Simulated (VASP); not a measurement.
A run of VASP 6.6.1 is set up as follows.

File INCAR:

```
SYSTEM = AlB2P3
  ALGO = Normal
  EDIFF = 1E-6
  EDIFFG = -0.01
  ENCUT = 600
  GGA = PE
  IBRION = 2
  ISIF = 3
  ISMEAR = 0
  LASPH = .True.
  LCHARG = .False.
  LREAL = .False.
  LWAVE = .False.
  NELM = 80
  NSW = 100
  PREC = Accurate
  SIGMA = 0.02
```

File KPOINTS:

```
k-points
0
Gamma
  12 12 12
  0 0 0
```

The input POSCAR:

```
AlB2P3
1.0
   -1.6978035646      1.6978035646      7.5401270751
    1.6978035646     -1.6978035646      7.5401270751
    1.6978035646      1.6978035646     -7.5401270751
Al B P
1 2 3
Direct
    0.0000000000      0.0000000000      0.0000000000
    0.6763958561      0.6763958561      0.0000000000
    0.3236041439      0.3236041439      0.0000000000
    0.6037895215      0.1037895215      0.5000000000
    0.2500000000      0.7500000000      0.5000000000
    0.8962104785      0.3962104785      0.5000000000
```

Potentials or basis: VASP PAW PBE potentials, release 64 (Al, B, P).

Command:

```bash
$ cat potpaw_PBE.64/Al/POTCAR potpaw_PBE.64/B/POTCAR potpaw_PBE.64/P/POTCAR > POTCAR
$ mpirun -np 1 vasp_std > vasp.out
```

(1) What does it give for the relaxed cell?

(2) What does it give for the relaxed volume?

Answers

(1) a = 7.911 Å, b = 7.911 Å, c = 7.911 Å, α = 155.23°, β = 155.23°, γ = 35.31°.

(2) 14.47 Å³/atom.

Run time: the PBE cell relaxation behind this (6 atoms in its input) took 18 min on one MPI rank of Intel Xeon Platinum 8488C (Sapphire Rapids). The host was shared, so the time is rough.
